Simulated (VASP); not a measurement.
# SnO2 (P4_2/mnm) in VASP: single point with PBE

Aim: the single point of SnO2 with PBE.

Everything below comes from runs of VASP 6.6.1. Logs are shortened: lines on timing, memory, paths and dates and some standing lists are left out, and cuts for length are marked.

## (1) The cell of the first run

It takes space group P4_2/mnm (No. 136, tetragonal). The conventional cell has a = 4.828 Å, b = 4.828 Å, c = 3.238 Å, α = 90.00°, β = 90.00°, γ = 90.00°. Within 2.8 Å of Sn (site symmetry mmm) lie 6 O at 2.09 Å. O (site symmetry m2m) has 3 Sn at 2.09 Å and 1 O at 2.64 Å within 2.8 Å.

## (2) Single point, PBE

File INCAR:

```
SYSTEM = SnO2
ALGO = Normal
EDIFF = 1E-6
ENCUT = 600
GGA = PE
GGA_COMPAT = .False.
ISIF = 2
ISMEAR = 0
LASPH = .True.
LCHARG = .True.
LELF = .True.
LREAL = .False.
LVHAR = .True.
LWAVE = .False.
NBANDS = 35
NELM = 120
PREC = Accurate
SIGMA = 0.02
```

File KPOINTS:

```
k-points
0
Gamma
  6 6 8
  0 0 0
```

File POSCAR:

```
SnO2
1.0
    4.8275915616      0.0000000000      0.0000000000
    0.0000000000      4.8275915616      0.0000000000
    0.0000000000      0.0000000000      3.2379146943
Sn O
2 4
Direct
    0.0000000000      0.0000000000      0.0000000000
    0.5000000000      0.5000000000      0.5000000000
    0.3065979793      0.3065979793      0.0000000000
    0.1934020207      0.8065979793      0.5000000000
    0.6934020207      0.6934020207      0.0000000000
    0.8065979793      0.1934020207      0.5000000000
```

Potentials or basis: VASP PAW PBE potentials, release 64 (Sn_d, O).

Launch:

```sh
> cat potpaw_PBE.64/Sn_d/POTCAR potpaw_PBE.64/O/POTCAR > POTCAR
> mpirun -np 1 vasp_std > vasp.out
```

OUTCAR:

```text
SYSTEM = SnO2
   EDIFF = 1E-6
   ENCUT = 600
   GGA = PE
   ISIF = 2
   ISMEAR = 0
   LASPH = .True.
   LREAL = .False.
   NELM = 120
   PREC = Accurate

 ion  position               nearest neighbor table
   1  0.000  0.000  0.000-   4 2.09   6 2.09   4 2.09   6 2.09   5 2.09   3 2.09
   2  0.500  0.500  0.500-   3 2.09   5 2.09   3 2.09   5 2.09   4 2.09   6 2.09
   3  0.307  0.307  0.000-   2 2.09   2 2.09   1 2.09
   4  0.193  0.807  0.500-   1 2.09   1 2.09   2 2.09
   5  0.693  0.693  0.000-   2 2.09   2 2.09   1 2.09
   6  0.807  0.193  0.500-   1 2.09   1 2.09   2 2.09

  LATTYP: Found a simple tetragonal cell.
 ALAT       =     4.8275915616
 C/A-ratio  =     0.6707101570

  Lattice vectors:

 A1 = (   4.8275915616,   0.0000000000,   0.0000000000)
 A2 = (   0.0000000000,   4.8275915616,   0.0000000000)
 A3 = (   0.0000000000,   0.0000000000,   3.2379146943)

Analysis of symmetry for initial positions (statically):
=====================================================================
 Subroutine PRICEL returns:
 Original cell was already a primitive cell.

 Routine SETGRP: Setting up the symmetry group for a
 simple tetragonal supercell.

 Subroutine GETGRP returns: Found 16 space group operations
 (whereof  8 operations were pure point group operations)
 out of a pool of 16 trial point group operations.

The static configuration has the point symmetry D_2h.
 The point group associated with its full space group is D_4h.

Analysis of symmetry for dynamics (positions and initial velocities):
=====================================================================
 Subroutine PRICEL returns:
 Original cell was already a primitive cell.

 Routine SETGRP: Setting up the symmetry group for a
 simple tetragonal supercell.

 Subroutine GETGRP returns: Found 16 space group operations
 (whereof  8 operations were pure point group operations)
 out of a pool of 16 trial point group operations.

The dynamic configuration has the point symmetry D_2h.
 The point group associated with its full space group is D_4h.

 Subroutine INISYM returns: Found 16 space group operations
 (whereof  8 operations are pure point group operations),
 and found     1 'primitive' translations

----------------------------------------------------------------------------------------

                                     Primitive cell

  volume of cell :      75.4617

  direct lattice vectors                    reciprocal lattice vectors
     4.827591562  0.000000000  0.000000000     0.207142627  0.000000000  0.000000000
     0.000000000  4.827591562  0.000000000     0.000000000  0.207142627  0.000000000
     0.000000000  0.000000000  3.237914694     0.000000000  0.000000000  0.308840749

  length of vectors
     4.827591562  4.827591562  3.237914694     0.207142627  0.207142627  0.308840749

  position of ions in fractional coordinates (direct lattice)
     0.000000000  0.000000000  0.000000000
     0.500000000  0.500000000  0.500000000
     0.306597979  0.306597979  0.000000000
     0.193402021  0.806597979  0.500000000
     0.693402021  0.693402021  0.000000000
     0.806597979  0.193402021  0.500000000

  ion indices of the primitive-cell ions
   primitive index   ion index
                 1           1
                 2           2
                 3           3
                 4           4
                 5           5
                 6           6

----------------------------------------------------------------------------------------

 KPOINTS: k-points

Automatic generation of k-mesh.
 Grid dimensions read from file:
 generate k-points for:    6    6    8

 Generating k-lattice:

  Cartesian coordinates                     Fractional coordinates (reciprocal lattice)
     0.034523771  0.000000000  0.000000000     0.166666667  0.000000000  0.000000000
     0.000000000  0.034523771  0.000000000     0.000000000  0.166666667  0.000000000
     0.000000000  0.000000000  0.038605094     0.000000000  0.000000000  0.125000000

  Length of vectors
     0.034523771  0.034523771  0.038605094

  Shift w.r.t. Gamma in fractional coordinates (k-lattice)
     0.000000000  0.000000000  0.000000000

 Subroutine IBZKPT returns following result:
 ===========================================

 Found     50 irreducible k-points:

 Following reciprocal coordinates:
            Coordinates               Weight
  0.000000  0.000000  0.000000      1.000000
  0.166667  0.000000  0.000000      4.000000
  0.333333  0.000000  0.000000      4.000000
  0.500000  0.000000  0.000000      2.000000
  0.166667  0.166667  0.000000      4.000000
  0.333333  0.166667  0.000000      8.000000
[... 16 lines left out ...]
  0.333333  0.000000  0.250000      8.000000
  0.500000  0.000000  0.250000      4.000000
 [... further k-points ...]
   k-points           NKPTS =     50   k-points in BZ     NKDIM =     50   number of bands    NBANDS=     35
   number of dos      NEDOS =    301   number of ions     NIONS =      6
   total plane-waves  NPLWV =  44800
   dimension x,y,z NGX =    40 NGY =   40 NGZ =   28
   dimension x,y,z NGXF=    80 NGYF=   80 NGZF=   56
   ions per type =               2   4
   NGX,Y,Z   is equivalent  to a cutoff of  13.77, 13.77, 14.38 a.u.
   NGXF,Y,Z  is equivalent  to a cutoff of  27.55, 27.55, 28.75 a.u.
 SYSTEM =  SnO2
   PREC   = accura    normal or accurate (medium, high low for compatibility)
   ISTART =      0    job   : 0-new  1-cont  2-samecut
   ICHARG =      2    charge: 1-file 2-atom 10-const
   ISPIN  =      1    spin polarized calculation?
   LNONCOLLINEAR =      F non collinear calculations
   LSORBIT =      F    spin-orbit coupling
   LASPH  =      T    aspherical Exc in radial PAW
   ENCUT  =  600.0 eV  44.10 Ry    6.64 a.u.   9.64  9.64  6.47*2*pi/ulx,y,z
   NELM   =    120;   NELMIN=  2; NELMDL= -5     # of ELM steps
   EDIFF  = 0.1E-05   stopping-criterion for ELM
   LREAL  =      F    real-space projection
[... 7 lines left out ...]
   TEBEG  =    0.0;   TEEND  =   0.0 temperature during run
   PSTRESS=    0.0 pullay stress
   NELECT =      52.0000    total number of electrons
   NUPDOWN=      -1.0000    fix difference up-down
   EMIN   =  10.00;   EMAX   =-10.00  energy-range for DOS
   EFERMI =   0.00;   METHOD = LEGACY
   ISMEAR =     0;   SIGMA  =   0.02  broadening in eV -4-tet -1-fermi 0-gaus
   EFERMI_NEDOS =   21; number of points for ismear=-14 and -15
   IALGO  =     38    algorithm
   IMIX   =      4    mixing-type and parameters
     AMIX     =   0.40;   BMIX     =  1.00
     AMIX_MAG =   1.60;   BMIX_MAG =  1.00
  volume/ion in A,a.u.               =      12.58        84.87
  Fermi-wavevector in a.u.,A,eV,Ry     =   1.445996  2.732536 28.448487  2.090905
  Thomas-Fermi vector in A             =   2.564115
   LORBIT       =      0    0 simple, 1 ext, 2 COOP (PROOUT), +10 PAW based schemes
   GGA     = PE    functional components
   LHFCALC =     F    Hartree Fock is set to
   AEXX    =    0.0000 exact exchange contribution
   IVDW    =     0    specifies the selected vdW correction
   LEPSILON=     F    determine dielectric tensor
   LRPA    =     F    only Hartree local field effects (RPA)
 non-spin polarized calculation
 Gauss-broadening in eV      SIGMA  =   0.02
  energy-cutoff  :      600.00
  volume of cell :       75.46
 maximum number of plane-waves:      2557
 NGX is ok and might be reduce to    40

 number of electron      52.0000001 magnetization

 Free energy of the ion-electron system (eV)
  ---------------------------------------------------
  ext. energy  EPLUGINS =         0.00000000
  ---------------------------------------------------
  free energy    TOTEN  =       -37.32024037 eV

  energy without entropy =      -37.32024037  energy(sigma->0) =      -37.32024037

 E-fermi :   5.6683     XC(G=0): -10.9758

 val. band max:        5.5294214068   @ k =   0.0000   0.0000   0.0000
 cond. band min:       6.1996768070   @ k =   0.0000   0.0000   0.0000
 fundamental gap:      0.6702554003
 Fermi energy:         5.6682804905

 k-point     1 :       0.0000    0.0000    0.0000
  band No.  band energies     occupation
      1     -15.5052      2.00000
      2     -14.8411      2.00000
      3     -14.6475      2.00000
      4     -14.6201      2.00000
      5     -14.6201      2.00000
      6     -14.5542      2.00000
[... 27 lines left out ...]
     34      17.0101      0.00000
     35      17.7671      0.00000

 k-point     2 :       0.1667    0.0000    0.0000
  band No.  band energies     occupation
      1     -15.4678      2.00000
      2     -14.8830      2.00000
      3     -14.6467      2.00000
      4     -14.6187      2.00000
      5     -14.6186      2.00000
      6     -14.5828      2.00000
[... 27 lines left out ...]
     34      17.1126      0.00000
     35      17.7858      0.00000

 k-point     3 :       0.3333    0.0000    0.0000
  band No.  band energies     occupation
      1     -15.3598      2.00000
      2     -15.0160      2.00000
      3     -14.6440      2.00000
      4     -14.6208      2.00000
      5     -14.6156      2.00000
      6     -14.6155      2.00000
[... 27 lines left out ...]
     34      17.4757      0.00000
     35      17.7676      0.00000
[... 723 lines left out ...]
 k-point    23 :       0.3333    0.0000    0.2500
  band No.  band energies     occupation
      1     -15.2643      2.00000
      2     -15.1425      2.00000
      3     -14.8617      2.00000
      4     -14.6796      2.00000
      5     -14.5545      2.00000
      6     -14.5477      2.00000
[... 27 lines left out ...]
     34      17.4082      0.00000
     35      17.7358      0.00000

 k-point    24 :       0.5000    0.0000    0.2500
  band No.  band energies     occupation
      1     -15.2215      2.00000
      2     -15.2215      2.00000
      3     -14.7570      2.00000
      4     -14.7570      2.00000
      5     -14.5502      2.00000
      6     -14.5502      2.00000
[... 27 lines left out ...]
     34      17.5152      0.00000
     35      17.7997      0.00000

 [... further k-points ...]

------------------------ aborting loop because EDIFF is reached ----------------------------------------

  FORCE on cell =-STRESS in cart. coord.  units (eV):
  Direction    XX          YY          ZZ          XY          YZ          ZX
  --------------------------------------------------------------------------------------
  -------------------------------------------------------------------------------------
  Total        0.1616821      0.1616821      0.3022103      0.0000000      0.0000000      0.0000000
  in kB        3.4327802      3.4327802      6.4164299      0.0000000      0.0000000      0.0000000
  external PRESSURE =       4.4273301 kB  Pullay stress =       0.0000000 kB

 VOLUME and BASIS-vectors are now :
 -----------------------------------------------------------------------------
  energy-cutoff  :      600.00
  volume of cell :       75.46
      direct lattice vectors                 reciprocal lattice vectors
     4.827591562  0.000000000  0.000000000     0.207142627  0.000000000  0.000000000
     0.000000000  4.827591562  0.000000000     0.000000000  0.207142627  0.000000000
     0.000000000  0.000000000  3.237914694     0.000000000  0.000000000  0.308840749

 POSITION                                       TOTAL-FORCE (eV/Angst)
 -----------------------------------------------------------------------------------
      0.00000      0.00000      0.00000         0.000000     -0.000000      0.000000
      2.41380      2.41380      1.61896         0.000000     -0.000000      0.000000
      1.48013      1.48013      0.00000        -0.013498     -0.013498     -0.000000
      0.93367      3.89393      1.61896         0.013498     -0.013498     -0.000000
      3.34746      3.34746      0.00000         0.013498      0.013498      0.000000
      3.89393      0.93367      1.61896        -0.013498      0.013498      0.000000
 -----------------------------------------------------------------------------------
    total drift:                                0.000000     -0.000000     -0.000000

  FREE ENERGIE OF THE ION-ELECTRON SYSTEM (eV)
  ---------------------------------------------------
  free  energy   TOTEN  =       -37.3202403699 eV

  energy  without entropy=      -37.3202403699  energy(sigma->0) =      -37.32024037
```

It took 3.4 min on 1 thread of Intel Xeon 8481C, shared host; peak memory 0.28 GiB.

Results:

* Free energy: -37.3202 eV
* Pressure: 0.4 GPa
* Largest force: 0.019 eV/Å
* Band gap on the k mesh: 0.67 eV

Forces on the atoms (eV/Å):
```
Sn   0.000  0.000  0.000
Sn   0.000  0.000  0.000
O   -0.013 -0.013  0.000
O    0.013 -0.013  0.000
O    0.013  0.013  0.000
O   -0.013  0.013  0.000
```

Caveat: semilocal functionals underestimate gaps, and a narrow one can read as zero; spin-orbit coupling is left out, which moves the levels of the heavy elements.
